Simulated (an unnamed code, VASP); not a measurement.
# Co: VASP beside the unnamed code

```
CELL_PARAMETERS angstrom
0.00000 1.76096 1.76096
1.76096 0.00000 1.76096
1.76096 1.76096 0.00000
ATOMIC_POSITIONS crystal
Co 0.00000 0.00000 0.00000
```

Alike in both runs: functional PBE; k mesh 26 × 26 × 26; occupations gaussian, width 0.1 eV; collinear spin.

The unnamed code relaxed the structure, and its values are those at the end. VASP's run is a single point on that final structure, the one shown.

|  | VASP | unnamed code |
| --- | --- | --- |
| version | VASP 6.6.1 | unnamed code |
| potentials or method | VASP PAW PBE potentials, release 64 (Co) | scalar-relativistic, plane waves, PAW |
| plane-wave cutoff (eV) | 520 | 420 |
| valence electrons in the cell | 9 | 17 |

The unnamed code gave:

- gap on the k mesh at the Fermi level (eV): none
- pressure (GPa): 0.0
- net moment per atom (μB): 1.66
- size of the moment on the site where the two differ most (μB): 1.73

Question: Estimate VASP's values.

Answer: gap on the k mesh at the Fermi level (eV): none; pressure (GPa): -0.7; net moment per atom (μB): 1.65; size of the moment on the site where the two differ most (μB): 1.67.

Site moments also hang on the region over which each program counts them. A gap of «none» marks a metal or a gap that the smearing closes. With one functional, cell and mesh, what is left measures potentials, basis and numerics. VASP's potentials hold 9 valence electrons a cell and the unnamed code's 17, so a difference there can come from the potentials and not from the codes.
